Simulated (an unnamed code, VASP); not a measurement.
# Two plane-wave programs on Na4AlO

```
Na Al O
1.0
     6.14250    0.00000    0.00000
     0.00000    6.14250    0.00000
     0.00000    0.00000    7.70843
Na Al O
8 2 2
Direct
  0.50000 0.50000 0.29830
  0.50000 0.50000 0.70170
  0.00000 0.00000 0.70170
  0.00000 0.00000 0.29830
  0.80809 0.30809 0.00000
  0.19191 0.69191 0.00000
  0.30809 0.19191 0.00000
  0.69191 0.80809 0.00000
  0.00000 0.50000 0.50000
  0.50000 0.00000 0.50000
  0.50000 0.50000 0.00000
  0.00000 0.00000 0.00000
```

Alike in both runs: functional PBE; k mesh 6 × 6 × 4; occupations gaussian, width 0.1 eV; no spin polarisation.

The unnamed code relaxed the structure, and its values are those at the end. VASP's run is a single point on that final structure, the one shown.

|  | VASP | unnamed code |
| --- | --- | --- |
| version | VASP 6.6.1 | unnamed code |
| potentials or method | VASP PAW PBE potentials, release 64 (Na_pv, Al, O) | scalar-relativistic, plane waves, PAW |
| plane-wave cutoff (eV) | 520 | 420 |
| valence electrons in the cell | 74 | 90 |

The unnamed code gave:

| Item | Value |
| --- | --- |
| gap on the k mesh at the Fermi level (eV) | none |
| pressure (GPa) | 0.0 |
| rms of the force components (eV/Å) | 0.001 |

Question: Estimate VASP's values.

Answer: gap on the k mesh at the Fermi level (eV): none; pressure (GPa): 0.1; rms of the force components (eV/Å): 0.006.

A gap of «none» marks a metal or a gap that the smearing closes. VASP's potentials hold 74 valence electrons a cell and the unnamed code's 90, so a difference there can come from the potentials and not from the codes.

Cost of the runs:

- unnamed code: 227 s of wall time on 1 thread of an Intel Xeon at 2.7 GHz, started by `dft run input.yaml --threads 1 --pin off --max-ram 2560MiB --backend cpu --events-out ev --progress --plain --runs-dir out`.

Each time is that of a single run on a shared host, so it is rough. The unnamed code's time covers its whole relaxation, of 5 steps. The unnamed code was a development build. These times show the scale of the cost.
